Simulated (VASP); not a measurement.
A run of VASP 6.6.1:

INCAR

```
PREC = Accurate
ENCUT = 520
EDIFF = 1E-7
ISMEAR = 0
SIGMA = 0.02
LREAL = Auto
LASPH = T
NELM = 150
ALGO = Normal
ISIF = 2
LWAVE = F
LCHARG = F
ISPIN = 2
MAGMOM = 0 0 0 0 0 0 0 0 0 0 0 0 0 0 0 0 0 0 0
LORBIT = 11
GGA = CA
NBANDS = 62
```

The input KPOINTS:

```
regular mesh
0
Gamma
  2 2 1
```

The input POSCAR:

```
GaC18
1.0
    7.3980000000      0.0000000000      0.0000000000
   -3.6990000000      6.4068560000      0.0000000000
    0.0000000000      0.0000000000     12.0000000000
C Ga
18 1
Direct
   -0.0063021970     -0.0030634370      0.0826535833
    0.2155879754      0.1078820876      0.0829698333
   -0.0071544946      0.3306109892      0.0829684167
    0.2145482965      0.4406651250      0.0828735000
   -0.0071551350      0.6624099246      0.0829682500
    0.2145482042      0.7740582901      0.0828735000
    0.3256708372     -0.0037353735      0.0828835833
    0.5473873396      0.1079117433      0.0829701667
    0.3256713617      0.3295822475      0.0828839167
    0.5473873846      0.4396523037      0.0829705000
    0.3246070390      0.6623908825      0.0829631667
    0.5465470778      0.7733604439      0.0826535000
    0.6583637644     -0.0030164561      0.0826704167
    0.8819253793      0.1087247786      0.0826679167
    0.6590260540      0.3296014457      0.0828770000
    0.8812244693      0.4407000875      0.0828926667
    0.6583638109      0.6615556835      0.0826709167
    0.8819243424      0.7733755839      0.0826674167
    0.7702950548      0.8852332564      0.2564211667
```

Potentials or basis: VASP PAW LDA potentials, release 64 (C, Ga_d).

Run with:

```bash
$ cat potpaw_LDA.64/C/POTCAR potpaw_LDA.64/Ga_d/POTCAR > POTCAR
$ mpirun -np 1 vasp_std > vasp.out
```

Hardware: 1 thread of Intel(R) Xeon(R) 6975P-C (Granite Rapids) (shared host).

**Question.** How long does it take, and how much memory?

**Answer.** Wall time 5.8 min on 1 thread of Intel(R) Xeon(R) 6975P-C (Granite Rapids) (shared host), peak memory 0.55 GiB. Counts: scf iterations 26, k points 3.
